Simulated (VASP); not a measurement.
# H2C32O in VASP: single point with PBE

Aim: the single point of H2C32O with PBE.

Everything below comes from runs of VASP 6.6.1. Logs are shortened: lines on timing, memory, paths and dates and some standing lists are left out, and cuts for length are marked.

## Step 1: The cell of the first run

The cell holds a slab with vacuum, 35 atoms: a = 9.864 Å, b = 9.864 Å, c = 13.000 Å, α = 90.00°, β = 90.00°, γ = 120.00°.

## Step 2: Single point, PBE

Input file INCAR:

```
PREC     = Accurate       # precision mode
ENCUT    = 520            # plane-wave cutoff, eV
EDIFF    = 1E-6           # SCF threshold, eV
ISMEAR   = -1             # smearing method
SIGMA    = 0.05           # smearing width, eV
LREAL    = Auto         
LASPH    = T              # aspherical terms in the spheres
NELM     = 60             # most SCF steps
ALGO     = Normal         # electronic algorithm
ISIF     = 2              # what is computed and relaxed
LWAVE    = F              # write WAVECAR
LCHARG   = T              # write CHGCAR
GGA      = PE             # functional
LELF     = T              # ELF
LVHAR    = T            
NBANDS   = 91             # bands
```

Input file KPOINTS:

```
regular mesh
0
Gamma
  2 2 1
```

Input file POSCAR:

```
H2C32O
1.0
    9.8640000000      0.0000000000      0.0000000000
   -4.9320000000      8.5424750000      0.0000000000
    0.0000000000      0.0000000000     13.0000000000
C O H
32 1 2
Direct
   -0.0006621708     -0.0003263691      0.0613098462
    0.1660055529      0.0829946825      0.0613506923
   -0.0006883055      0.2496381903      0.0614073077
    0.1660497212      0.3330560523      0.0614143846
   -0.0006157793      0.4997816207      0.0613166923
    0.1660633462      0.5831147296      0.0612106923
   -0.0006391572      0.7497358787      0.0612658462
    0.1660184521      0.8330360932      0.0612426154
    0.2493491285     -0.0003173553      0.0612998462
    0.4160061598      0.0830226603      0.0613126923
    0.2493817126      0.2496709677      0.0614046154
    0.4160476986      0.3330485603      0.0613438462
    0.2493962683      0.4997896980      0.0612748462
    0.4160515425      0.5830807816      0.0612546923
    0.2493647997      0.7497336545      0.0611966923
    0.4160096008      0.8330356249      0.0612298462
    0.4993227773     -0.0003187601      0.0612904615
    0.6659733562      0.0829915218      0.0613412308
    0.4993338120      0.2496838446      0.0613355385
    0.6659846032      0.3330411854      0.0613436154
    0.4993592831      0.4997226214      0.0612901538
    0.6660153497      0.5830580716      0.0612861538
    0.4993539656      0.7497278014      0.0612393077
    0.6660013000      0.8330267282      0.0612630769
    0.7493138055     -0.0003285933      0.0613066923
    0.9159713227      0.0829649487      0.0613400000
    0.7492707580      0.2496619539      0.0613965385
    0.9159805825      0.3330394294      0.0614207692
    0.7493358164      0.4997188754      0.0613098462
    0.9160077908      0.5830837082      0.0612988462
    0.7493444961      0.7497112956      0.0612678462
    0.9160034604      0.8330271965      0.0612742308
    1.0701086113      0.3935481228      0.3425949231
    0.9881345474      0.3883485758      0.2986203846
    1.1280488943      0.3619882996      0.2977155385
```

Potentials or basis: VASP PAW PBE potentials, release 64 (C, O, H).

Command:

```bash
> cat potpaw_PBE.64/C/POTCAR potpaw_PBE.64/O/POTCAR potpaw_PBE.64/H/POTCAR > POTCAR
> mpirun -np 1 vasp_std > vasp.out
```

OUTCAR:

```text
PREC = Accurate
   ENCUT = 520
   EDIFF = 1E-6
   ISMEAR = -1
   LREAL = Auto
   LASPH = T
   NELM = 60
   ISIF = 2
   GGA = PE

 ion  position               nearest neighbor table
   1  0.999  1.000  0.061-  32 1.42  26 1.42   2 1.42
   2  0.166  0.083  0.061-   9 1.42   1 1.42  11 1.42
   3  0.999  0.250  0.061-  26 1.42  28 1.42   4 1.42
   4  0.166  0.333  0.061-  11 1.42  13 1.42   3 1.42
   5  0.999  0.500  0.061-  30 1.42   6 1.42  28 1.42
   6  0.166  0.583  0.061-  15 1.42  13 1.42   5 1.42
[... 24 lines left out ...]
  31  0.749  0.750  0.061-  22 1.42  24 1.42  32 1.42
  32  0.916  0.833  0.061-   1 1.42   7 1.42  31 1.42
  33  0.070  0.394  0.343-  34 0.97  35 0.97
  34  0.988  0.388  0.299-  33 0.97
  35  0.128  0.362  0.298-  33 0.97

  LATTYP: Found a hexagonal cell.
 ALAT       =     9.8640000000
 C/A-ratio  =     1.3179237632

  Lattice vectors:

 A1 = (   9.8640000000,   0.0000000000,   0.0000000000)
 A2 = (  -4.9320000000,   8.5424750000,   0.0000000000)
 A3 = (   0.0000000000,   0.0000000000,  13.0000000000)

Analysis of symmetry for initial positions (statically):
=====================================================================
 Subroutine PRICEL returns:
 Original cell was already a primitive cell.

 Routine SETGRP: Setting up the symmetry group for a
 hexagonal supercell.

 Subroutine GETGRP returns: Found  1 space group operations
 (whereof  1 operations were pure point group operations)
 out of a pool of 24 trial point group operations.

The static configuration has the point symmetry C_1 .

Analysis of symmetry for dynamics (positions and initial velocities):
=====================================================================
 Subroutine PRICEL returns:
 Original cell was already a primitive cell.

 Routine SETGRP: Setting up the symmetry group for a
 hexagonal supercell.

 Subroutine GETGRP returns: Found  1 space group operations
 (whereof  1 operations were pure point group operations)
 out of a pool of 24 trial point group operations.

The dynamic configuration has the point symmetry C_1 .

 Subroutine INISYM returns: Found  1 space group operations
 (whereof  1 operations are pure point group operations),
 and found     1 'primitive' translations

----------------------------------------------------------------------------------------

                                     Primitive cell

  volume of cell :    1095.4187

  direct lattice vectors                    reciprocal lattice vectors
     9.864000000  0.000000000  0.000000000     0.101378751  0.058531046  0.000000000
    -4.932000000  8.542475000  0.000000000     0.000000000  0.117062093  0.000000000
     0.000000000  0.000000000 13.000000000     0.000000000  0.000000000  0.076923077

  length of vectors
     9.864000000  9.864000361 13.000000000     0.117062097  0.117062093  0.076923077

  position of ions in fractional coordinates (direct lattice)
     0.999337829  0.999673631  0.061309846
     0.166005553  0.082994683  0.061350692
     0.999311695  0.249638190  0.061407308
     0.166049721  0.333056052  0.061414385
     0.999384221  0.499781621  0.061316692
     0.166063346  0.583114730  0.061210692
[... 27 lines left out ...]
     0.988134547  0.388348576  0.298620385
     0.128048894  0.361988300  0.297715539

  ion indices of the primitive-cell ions
   primitive index   ion index
                 1           1
                 2           2
                 3           3
                 4           4
                 5           5
                 6           6
[... 27 lines left out ...]
                34          34
                35          35

----------------------------------------------------------------------------------------

 KPOINTS: regular mesh

Automatic generation of k-mesh.
 Grid dimensions read from file:
 generate k-points for:    2    2    1

 Generating k-lattice:

  Cartesian coordinates                     Fractional coordinates (reciprocal lattice)
     0.050689376  0.029265523  0.000000000     0.500000000 -0.000000000  0.000000000
     0.000000000  0.058531046  0.000000000     0.000000000  0.500000000  0.000000000
     0.000000000  0.000000000  0.076923077     0.000000000  0.000000000  1.000000000

  Length of vectors
     0.058531048  0.058531046  0.076923077

  Shift w.r.t. Gamma in fractional coordinates (k-lattice)
     0.000000000  0.000000000  0.000000000

 Subroutine IBZKPT returns following result:
 ===========================================

 Found      4 irreducible k-points:

 Following reciprocal coordinates:
            Coordinates               Weight
  0.000000  0.000000  0.000000      1.000000
  0.500000 -0.000000  0.000000      1.000000
  0.000000  0.500000  0.000000      1.000000
  0.500000  0.500000  0.000000      1.000000
   k-points           NKPTS =      4   k-points in BZ     NKDIM =      4   number of bands    NBANDS=     91
   number of dos      NEDOS =    301   number of ions     NIONS =     35
   total plane-waves  NPLWV = 627200
   dimension x,y,z NGX =    80 NGY =   80 NGZ =   98
   dimension x,y,z NGXF=   160 NGYF=  160 NGZF=  196
   ions per type =              32   1   2
   NGX,Y,Z   is equivalent  to a cutoff of  13.48, 13.48, 12.53 a.u.
   NGXF,Y,Z  is equivalent  to a cutoff of  26.97, 26.97, 25.06 a.u.
 SYSTEM =  unknown system
   PREC   = accura    normal or accurate (medium, high low for compatibility)
   ISTART =      0    job   : 0-new  1-cont  2-samecut
   ICHARG =      2    charge: 1-file 2-atom 10-const
   ISPIN  =      1    spin polarized calculation?
   LNONCOLLINEAR =      F non collinear calculations
   LSORBIT =      F    spin-orbit coupling
   LASPH  =      T    aspherical Exc in radial PAW
   ENCUT  =  520.0 eV  38.22 Ry    6.18 a.u.  18.34 18.34 24.17*2*pi/ulx,y,z
   NELM   =     60;   NELMIN=  2; NELMDL= -5     # of ELM steps
   EDIFF  = 0.1E-05   stopping-criterion for ELM
   LREAL  =      T    real-space projection
   EDIFFG = 0.1E-04   stopping-criterion for IOM
   NSW    =      0    number of steps for IOM
   IBRION =     -1    ionic relax: 0-MD 1-quasi-New 2-CG
   NFREE  =      0    steps in history (QN), initial steepest desc. (CG)
   ISIF   =      2    stress and relaxation
   ISYM   =      2    0-nonsym 1-usesym 2-fastsym
   POTIM  = 0.5000    time-step for ionic-motion
   TEBEG  =    0.0;   TEEND  =   0.0 temperature during run
   PSTRESS=    0.0 pullay stress
   NELECT =     136.0000    total number of electrons
   NUPDOWN=      -1.0000    fix difference up-down
   EMIN   =  10.00;   EMAX   =-10.00  energy-range for DOS
   EFERMI =   0.00;   METHOD = LEGACY
   ISMEAR =    -1;   SIGMA  =   0.05  broadening in eV -4-tet -1-fermi 0-gaus
   EFERMI_NEDOS =   21; number of points for ismear=-14 and -15
   IALGO  =     38    algorithm
   IMIX   =      4    mixing-type and parameters
     AMIX     =   0.40;   BMIX     =  1.00
     AMIX_MAG =   1.60;   BMIX_MAG =  1.00
  volume/ion in A,a.u.               =      31.30       211.21
  Fermi-wavevector in a.u.,A,eV,Ry     =   0.816697  1.543334  9.075010  0.666994
  Thomas-Fermi vector in A             =   1.927012
   LORBIT       =      0    0 simple, 1 ext, 2 COOP (PROOUT), +10 PAW based schemes
   GGA     = PE    functional components
   LHFCALC =     F    Hartree Fock is set to
   AEXX    =    0.0000 exact exchange contribution
   IVDW    =     0    specifies the selected vdW correction
   LEPSILON=     F    determine dielectric tensor
   LRPA    =     F    only Hartree local field effects (RPA)
 non-spin polarized calculation
  energy-cutoff  :      520.00
  volume of cell :     1095.42
 maximum number of plane-waves:     29533
 NGX is ok and might be reduce to    80

 number of electron     135.9999998 magnetization

 Free energy of the ion-electron system (eV)
  ---------------------------------------------------
  ext. energy  EPLUGINS =         0.00000000
  ---------------------------------------------------
  free energy    TOTEN  =      -309.48439035 eV

  energy without entropy =     -309.48439033  energy(sigma->0) =     -309.48439034

 E-fermi :  -2.0701     XC(G=0):  -3.5856

 val. band max:       -3.0507184039   @ k =   0.5000   0.5000   0.0000
 cond. band min:      -1.0882605701   @ k =   0.5000   0.5000   0.0000
 fundamental gap:      1.9624578338
 Fermi energy:        -2.0701037771

 k-point     1 :       0.0000    0.0000    0.0000
  band No.  band energies     occupation
      1     -22.8276      2.00000
      2     -21.5542      2.00000
      3     -20.1010      2.00000
      4     -20.0970      2.00000
      5     -20.0892      2.00000
      6     -20.0854      2.00000
[... 72 lines left out ...]
     79       2.0677      0.00000
     80       2.8646      0.00000

 k-point     2 :       0.5000   -0.0000    0.0000
  band No.  band energies     occupation
      1     -22.8275      2.00000
      2     -21.1902      2.00000
      3     -21.1811      2.00000
      4     -20.4539      2.00000
      5     -20.4519      2.00000
      6     -19.0118      2.00000
[... 72 lines left out ...]
     79       2.4083      0.00000
     80       2.6406      0.00000

 k-point     3 :       0.0000    0.5000    0.0000
  band No.  band energies     occupation
      1     -22.8275      2.00000
      2     -21.1932      2.00000
      3     -21.1779      2.00000
      4     -20.4533      2.00000
      5     -20.4527      2.00000
      6     -19.0116      2.00000
[... 72 lines left out ...]
     79       2.4663      0.00000
     80       2.5683      0.00000

 k-point     4 :       0.5000    0.5000    0.0000
  band No.  band energies     occupation
      1     -22.8276      2.00000
      2     -21.1889      2.00000
      3     -21.1824      2.00000
      4     -20.4544      2.00000
      5     -20.4513      2.00000
      6     -19.0124      2.00000
[... 72 lines left out ...]
     79       2.3811      0.00000
     80       2.6861      0.00000
 [bands above 80 left out]

------------------------ aborting loop because EDIFF is reached ----------------------------------------

  FORCE on cell =-STRESS in cart. coord.  units (eV):
  Direction    XX          YY          ZZ          XY          YZ          ZX
  --------------------------------------------------------------------------------------
  -------------------------------------------------------------------------------------
  Total        1.8771509      1.6373002     -0.1221391      0.0688301      0.0098901      0.0000463
  in kB        2.7455518      2.3947421     -0.1786427      0.1006720      0.0144654      0.0000677
  external PRESSURE =       1.6538838 kB  Pullay stress =       0.0000000 kB

 VOLUME and BASIS-vectors are now :
 -----------------------------------------------------------------------------
  energy-cutoff  :      520.00
  volume of cell :     1095.42
      direct lattice vectors                 reciprocal lattice vectors
     9.864000000  0.000000000  0.000000000     0.101378751  0.058531046  0.000000000
    -4.932000000  8.542475000  0.000000000     0.000000000  0.117062093  0.000000000
     0.000000000  0.000000000 13.000000000     0.000000000  0.000000000  0.076923077

 POSITION                                       TOTAL-FORCE (eV/Angst)
 -----------------------------------------------------------------------------------
      4.92708      8.53969      0.79703        -0.008595     -0.004106     -0.000102
      1.22815      0.70898      0.79756         0.007518      0.004850      0.000623
      8.62599      2.13253      0.79830        -0.007633     -0.002494     -0.000772
     -0.00472      2.84512      0.79839         0.001921      0.001559     -0.000207
      7.39300      4.26937      0.79712        -0.007172     -0.004880      0.001515
     -1.23787      4.98124      0.79574         0.008911      0.004040     -0.000772
[... 27 lines left out ...]
      7.83162      3.31746      3.88206        -0.100979      0.006739     -0.030533
     -0.52225      3.09228      3.87030         0.095238     -0.022229     -0.031474
 -----------------------------------------------------------------------------------
    total drift:                                0.039386      0.012671      0.028461

  FREE ENERGIE OF THE ION-ELECTRON SYSTEM (eV)
  ---------------------------------------------------
  free  energy   TOTEN  =      -309.4843903519 eV

  energy  without entropy=     -309.4843903346  energy(sigma->0) =     -309.48439034
```

It took 19 min on 1 thread of Intel Xeon Platinum 8488C (Sapphire Rapids), shared host; peak memory 1.2 GiB.

What came out:

* Free energy: -309.4844 eV
* Largest force: 0.106 eV/Å
* Band gap on the k mesh: 1.96 eV

Forces on the atoms (eV/Å):
```
C   -0.009 -0.004  0.000
C    0.008  0.005  0.001
C   -0.008 -0.002 -0.001
C    0.002  0.002  0.000
C   -0.007 -0.005  0.002
C    0.009  0.004 -0.001
C   -0.008 -0.004 -0.001
C    0.010  0.003 -0.001
C   -0.008 -0.004  0.000
C    0.008  0.005  0.000
C   -0.005 -0.004  0.001
C    0.005  0.003 -0.002
C   -0.008 -0.004  0.001
C    0.012  0.006  0.000
C   -0.008 -0.001 -0.001
C    0.009  0.003 -0.001
C   -0.008 -0.004  0.000
C    0.008  0.006  0.001
C   -0.008 -0.004  0.001
C    0.009  0.003  0.000
C   -0.008 -0.004  0.000
C    0.009  0.004  0.000
C   -0.008 -0.005 -0.001
C    0.009  0.004  0.000
C   -0.008 -0.004  0.000
C    0.008  0.004  0.001
C   -0.009 -0.004  0.000
C    0.007  0.002  0.000
C   -0.008 -0.004  0.000
C    0.006  0.005  0.000
C   -0.008 -0.004 -0.001
C    0.009  0.005  0.000
O    0.004  0.015  0.061
H   -0.101  0.007 -0.031
H    0.095 -0.022 -0.031
```

Caveat: there is no dipole correction, which matters where the two faces differ.
